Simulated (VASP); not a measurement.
# Al (P6_3/mmc) in VASP: a series of runs

Runs on Al. Level: r2SCAN. Tasks: single point, relaxation of cell and atoms.

All numbers are computed with VASP 6.6.1; they aren't measurements. Logs are shortened: lines on timing, memory, paths and dates and some standing lists are left out, and cuts for length are marked.

**1. The cell of the first run**

The structure is hexagonal, space group P6_3/mmc (No. 194). Conventional cell: a = 2.785 Å, b = 2.785 Å, c = 4.808 Å, α = 90.00°, β = 90.00°, γ = 120.00°. Within 3.7 Å of Al (site symmetry -6m2) lie 12 Al at 2.79 to 2.89 Å.

This isn't the form of Al at room conditions, which is fcc.

**2. Single point, r2SCAN**

Input file POSCAR:

```
Al
1.0
    2.7850612509      0.0000000000      0.0000000000
   -1.3925306255      2.4119337944      0.0000000000
    0.0000000000      0.0000000000      4.8081042103
Al
2
Direct
    0.3333333333      0.6666666667      0.2500000000
    0.6666666667      0.3333333333      0.7500000000
```

Input file INCAR.step1:

```
SYSTEM = Al
PREC = Accurate
ENCUT = 550
ISMEAR = 1
SIGMA = 0.1
LREAL = .FALSE.
LASPH = .TRUE.
NELM = 120
NBANDS = 10
GGA = PE
ALGO = Normal
EDIFF = 1E-5
LWAVE = .TRUE.
LCHARG = .FALSE.
GGA_COMPAT = .FALSE.
```

Input file INCAR.step2:

```
SYSTEM = Al
PREC = Accurate
ENCUT = 550
EDIFF = 1E-6
ISMEAR = 1
SIGMA = 0.1
LREAL = .FALSE.
LASPH = .TRUE.
NELM = 120
ALGO = Normal
ISIF = 2
LWAVE = .FALSE.
LCHARG = .FALSE.
METAGGA = R2SCAN
LMIXTAU = .TRUE.
NBANDS = 10
ISTART = 1
GGA_COMPAT = .FALSE.
```

Input file KPOINTS:

```
Automatic mesh
0
G
  9 9 5
  0 0 0
```

Potentials or basis: VASP PAW PBE potentials, release 64 (Al).

Run with:

```sh
> cat potpaw_PBE.64/Al/POTCAR > POTCAR
> cp INCAR.step1 INCAR
> mpirun -np 1 vasp_std > vasp.out
> cp INCAR.step2 INCAR
> mpirun -np 1 vasp_std > vasp.out
```

OUTCAR:

```text
SYSTEM = Al
   PREC = Accurate
   ENCUT = 550
   EDIFF = 1E-6
   ISMEAR = 1
   LREAL = .FALSE.
   LASPH = .TRUE.
   NELM = 120
   ISIF = 2
   METAGGA = R2SCAN
   ISTART = 1

 ion  position               nearest neighbor table
   1  0.333  0.667  0.250-   2 2.89   2 2.89   2 2.89   2 2.89   2 2.89   2 2.89
   2  0.667  0.333  0.750-   1 2.89   1 2.89   1 2.89   1 2.89   1 2.89   1 2.89

  LATTYP: Found a hexagonal cell.
 ALAT       =     2.7850612509
 C/A-ratio  =     1.7263908321

  Lattice vectors:

 A1 = (   2.7850612509,   0.0000000000,   0.0000000000)
 A2 = (  -1.3925306255,   2.4119337944,   0.0000000000)
 A3 = (   0.0000000000,   0.0000000000,   4.8081042103)

Analysis of symmetry for initial positions (statically):
=====================================================================
 Subroutine PRICEL returns:
 Original cell was already a primitive cell.

 Routine SETGRP: Setting up the symmetry group for a
 hexagonal supercell.

 Subroutine GETGRP returns: Found 24 space group operations
 (whereof 12 operations were pure point group operations)
 out of a pool of 24 trial point group operations.

The static configuration has the point symmetry D_3d.
 The point group associated with its full space group is D_6h.

Analysis of symmetry for dynamics (positions and initial velocities):
=====================================================================
 Subroutine PRICEL returns:
 Original cell was already a primitive cell.

 Routine SETGRP: Setting up the symmetry group for a
 hexagonal supercell.

 Subroutine GETGRP returns: Found 24 space group operations
 (whereof 12 operations were pure point group operations)
 out of a pool of 24 trial point group operations.

The dynamic configuration has the point symmetry D_3d.
 The point group associated with its full space group is D_6h.

 Subroutine INISYM returns: Found 24 space group operations
 (whereof 12 operations are pure point group operations),
 and found     1 'primitive' translations

----------------------------------------------------------------------------------------

                                     Primitive cell

  volume of cell :      32.2979

  direct lattice vectors                    reciprocal lattice vectors
     2.785061251  0.000000000  0.000000000     0.359058530  0.207302539  0.000000000
    -1.392530626  2.411933794  0.000000000     0.000000000  0.414605078  0.000000000
     0.000000000  0.000000000  4.808104210     0.000000000  0.000000000  0.207982181

  length of vectors
     2.785061251  2.785061251  4.808104210     0.414605078  0.414605078  0.207982181

  position of ions in fractional coordinates (direct lattice)
     0.333333333  0.666666667  0.250000000
     0.666666667  0.333333333  0.750000000

  ion indices of the primitive-cell ions
   primitive index   ion index
                 1           1
                 2           2

----------------------------------------------------------------------------------------

 KPOINTS: Automatic mesh

Automatic generation of k-mesh.
 Grid dimensions read from file:
 generate k-points for:    9    9    5

 Generating k-lattice:

  Cartesian coordinates                     Fractional coordinates (reciprocal lattice)
     0.039895392  0.023033615  0.000000000     0.111111111  0.000000000  0.000000000
     0.000000000  0.046067231  0.000000000     0.000000000  0.111111111  0.000000000
     0.000000000  0.000000000  0.041596436     0.000000000  0.000000000  0.200000000

  Length of vectors
     0.046067231  0.046067231  0.041596436

  Shift w.r.t. Gamma in fractional coordinates (k-lattice)
     0.000000000  0.000000000  0.000000000

 Subroutine IBZKPT returns following result:
 ===========================================

 Found     36 irreducible k-points:

 Following reciprocal coordinates:
            Coordinates               Weight
  0.000000  0.000000  0.000000      1.000000
  0.111111  0.000000  0.000000      6.000000
  0.222222  0.000000  0.000000      6.000000
  0.333333 -0.000000  0.000000      6.000000
  0.444444  0.000000  0.000000      6.000000
  0.111111  0.111111  0.000000      6.000000
[... 16 lines left out ...]
  0.333333  0.222222  0.200000     24.000000
  0.333333  0.333333  0.200000      4.000000
 [... further k-points ...]
   k-points           NKPTS =     36   k-points in BZ     NKDIM =     36   number of bands    NBANDS=     10
   number of dos      NEDOS =    301   number of ions     NIONS =      2
   total plane-waves  NPLWV =  23040
   dimension x,y,z NGX =    24 NGY =   24 NGZ =   40
   dimension x,y,z NGXF=    48 NGYF=   48 NGZF=   80
   ions per type =               2
   NGX,Y,Z   is equivalent  to a cutoff of  14.33, 14.33, 13.83 a.u.
   NGXF,Y,Z  is equivalent  to a cutoff of  28.65, 28.65, 27.66 a.u.
 SYSTEM =  Al
   PREC   = accura    normal or accurate (medium, high low for compatibility)
   ISTART =      1    job   : 0-new  1-cont  2-samecut
   ICHARG =      0    charge: 1-file 2-atom 10-const
   ISPIN  =      1    spin polarized calculation?
   LNONCOLLINEAR =      F non collinear calculations
   LSORBIT =      F    spin-orbit coupling
   LASPH  =      T    aspherical Exc in radial PAW
   ENCUT  =  550.0 eV  40.42 Ry    6.36 a.u.   5.33  5.33  9.19*2*pi/ulx,y,z
   NELM   =    120;   NELMIN=  2; NELMDL=  0     # of ELM steps
   EDIFF  = 0.1E-05   stopping-criterion for ELM
   LREAL  =      F    real-space projection
   EDIFFG = 0.1E-04   stopping-criterion for IOM
   NSW    =      0    number of steps for IOM
   IBRION =     -1    ionic relax: 0-MD 1-quasi-New 2-CG
   NFREE  =      0    steps in history (QN), initial steepest desc. (CG)
   ISIF   =      2    stress and relaxation
   ISYM   =      2    0-nonsym 1-usesym 2-fastsym
   POTIM  = 0.5000    time-step for ionic-motion
   TEBEG  =    0.0;   TEEND  =   0.0 temperature during run
   PSTRESS=    0.0 pullay stress
   NELECT =       6.0000    total number of electrons
   NUPDOWN=      -1.0000    fix difference up-down
   EMIN   =  10.00;   EMAX   =-10.00  energy-range for DOS
   EFERMI =   0.00;   METHOD = LEGACY
   ISMEAR =     1;   SIGMA  =   0.10  broadening in eV -4-tet -1-fermi 0-gaus
   EFERMI_NEDOS =   21; number of points for ismear=-14 and -15
   IALGO  =     38    algorithm
   IMIX   =      4    mixing-type and parameters
     AMIX     =   0.40;   BMIX     =  1.00
     AMIX_MAG =   1.60;   BMIX_MAG =  1.00
  volume/ion in A,a.u.               =      16.15       108.98
  Fermi-wavevector in a.u.,A,eV,Ry     =   0.934116  1.765222 11.872060  0.872572
  Thomas-Fermi vector in A             =   2.060887
   LORBIT       =      0    0 simple, 1 ext, 2 COOP (PROOUT), +10 PAW based schemes
   METAGGA = R2SCAN    functional components
   LHFCALC =     F    Hartree Fock is set to
   AEXX    =    0.0000 exact exchange contribution
   IVDW    =     0    specifies the selected vdW correction
   LEPSILON=     F    determine dielectric tensor
   LRPA    =     F    only Hartree local field effects (RPA)
 non-spin polarized calculation
 Methfessel and Paxton  Order N= 1 SIGMA  =   0.10
  energy-cutoff  :      550.00
  volume of cell :       32.30
 maximum number of plane-waves:       967
 NGX is ok and might be reduce to    24

 number of electron       6.0000000 magnetization

 Free energy of the ion-electron system (eV)
  ---------------------------------------------------
  ext. energy  EPLUGINS =         0.00000000
  ---------------------------------------------------
  free energy    TOTEN  =       -13.41269663 eV

  energy without entropy =      -13.41175834  energy(sigma->0) =      -13.41238386

 E-fermi :   8.2907     XC(G=0): -10.9932

 val. band max:        8.1889766872   @ k =   0.4444   0.0000   0.0000
 cond. band min:       8.3119244861   @ k =   0.3333   0.2222   0.2000
 fundamental gap:      0.1229477989
 Fermi energy:         8.2906750644

 k-point     1 :       0.0000    0.0000    0.0000
  band No.  band energies     occupation
      1      -3.7606      2.00000
      2       2.8382      2.00000
      3       2.9698      2.00000
      4      20.2186      0.00000
      5      20.7378      0.00000
      6      20.7378      0.00000
      7      20.7623      0.00000
      8      20.7623      0.00000
      9      22.0313      0.00000
     10      24.2916      0.00000

 k-point     2 :       0.1111    0.0000    0.0000
  band No.  band energies     occupation
      1      -3.4270      2.00000
      2       3.1514      2.00000
      3       3.2912      2.00000
      4      16.4554      0.00000
      5      18.5165      0.00000
      6      19.5452      0.00000
      7      21.0448      0.00000
      8      22.1298      0.00000
      9      22.8562      0.00000
     10      23.1520      0.00000

 k-point     3 :       0.2222    0.0000    0.0000
  band No.  band energies     occupation
      1      -2.4312      2.00000
      2       4.0915      2.00000
      3       4.2362      2.00000
      4      12.0143      0.00000
      5      16.8350      0.00000
      6      17.1306      0.00000
      7      18.1894      0.00000
      8      19.1452      0.00000
      9      22.3038      0.00000
     10      22.4685      0.00000

 k-point     4 :       0.3333   -0.0000    0.0000
  band No.  band energies     occupation
      1      -0.7880      2.00000
      2       5.6431      2.00000
      3       5.6575      2.00000
      4       8.1746      2.06952
      5      13.9436      0.00000
      6      14.1731      0.00000
      7      15.7157      0.00000
      8      17.6828      0.00000
      9      21.3647      0.00000
     10      21.6542      0.00000
[... 222 lines left out ...]
 k-point    22 :       0.2222    0.2222    0.2000
  band No.  band energies     occupation
      1       0.4521      2.00000
      2       4.3260      2.00000
      3       8.6246     -0.00002
      4       8.9086     -0.00000
      5      10.0770     -0.00000
      6      13.0349      0.00000
      7      13.2670      0.00000
      8      17.9506      0.00000
      9      18.0908      0.00000
     10      21.0962      0.00000

 k-point    23 :       0.3333    0.2222    0.2000
  band No.  band energies     occupation
      1       2.6891      2.00000
      2       5.3529      2.00000
      3       6.7034      2.00000
      4       8.3119      0.64919
      5       9.6012     -0.00000
      6      11.6553      0.00000
      7      12.8862      0.00000
      8      14.9134      0.00000
      9      17.4696      0.00000
     10      22.9405      0.00000

 k-point    24 :       0.3333    0.3333    0.2000
  band No.  band energies     occupation
      1       5.1524      2.00000
      2       5.1646      2.00000
      3       5.1646      2.00000
      4       8.9031     -0.00000
      5       9.4484     -0.00000
      6       9.4484     -0.00000
      7      14.3786      0.00000
      8      14.6597      0.00000
      9      14.6597      0.00000
     10      25.2174      0.00000

 [... further k-points ...]

------------------------ aborting loop because EDIFF is reached ----------------------------------------

  FORCE on cell =-STRESS in cart. coord.  units (eV):
  Direction    XX          YY          ZZ          XY          YZ          ZX
  --------------------------------------------------------------------------------------
  -------------------------------------------------------------------------------------
  Total       -0.0635227     -0.0635227     -0.0725289      0.0000000      0.0000000      0.0000000
  in kB       -3.1511261     -3.1511261     -3.5978907      0.0000000      0.0000000      0.0000000
  external PRESSURE =      -3.3000476 kB  Pullay stress =       0.0000000 kB

 VOLUME and BASIS-vectors are now :
 -----------------------------------------------------------------------------
  energy-cutoff  :      550.00
  volume of cell :       32.30
      direct lattice vectors                 reciprocal lattice vectors
     2.785061251  0.000000000  0.000000000     0.359058530  0.207302539  0.000000000
    -1.392530626  2.411933794  0.000000000     0.000000000  0.414605078  0.000000000
     0.000000000  0.000000000  4.808104210     0.000000000  0.000000000  0.207982181

 POSITION                                       TOTAL-FORCE (eV/Angst)
 -----------------------------------------------------------------------------------
     -0.00000      1.60796      1.20203         0.000000     -0.000000      0.000000
      1.39253      0.80398      3.60608        -0.000000      0.000000      0.000000
 -----------------------------------------------------------------------------------
    total drift:                                0.000000     -0.000000     -0.000000

  FREE ENERGIE OF THE ION-ELECTRON SYSTEM (eV)
  ---------------------------------------------------
  free  energy   TOTEN  =       -13.4126966259 eV

  energy  without entropy=      -13.4117583368  energy(sigma->0) =      -13.41238386
```

Wall time 34 s (1 thread of Intel Xeon 8481C, shared host); peak memory 0.16 GiB.

What came out:

* Free energy: -13.4127 eV
* Pressure: -0.3 GPa
* Band gap on the k mesh: zero (bands 3 and 4 overlap by 4.92 eV)

Levels at points of the mesh, in eV from the Fermi level:
```csv
k point,band 1,band 2,band 3,band 4,band 5,band 6,band 7,band 8
"(0.00, 0.00, 0.00)",-12.05,-5.45,-5.32,11.93,12.45,12.45,12.47,12.47
```

Caveat: the PAW data sets were made with another functional, which shifts forces and pressure a little.

[end of part 1 of 2]

The gap in the log of VASP goes by the Fermi energy; the results here count the filled bands.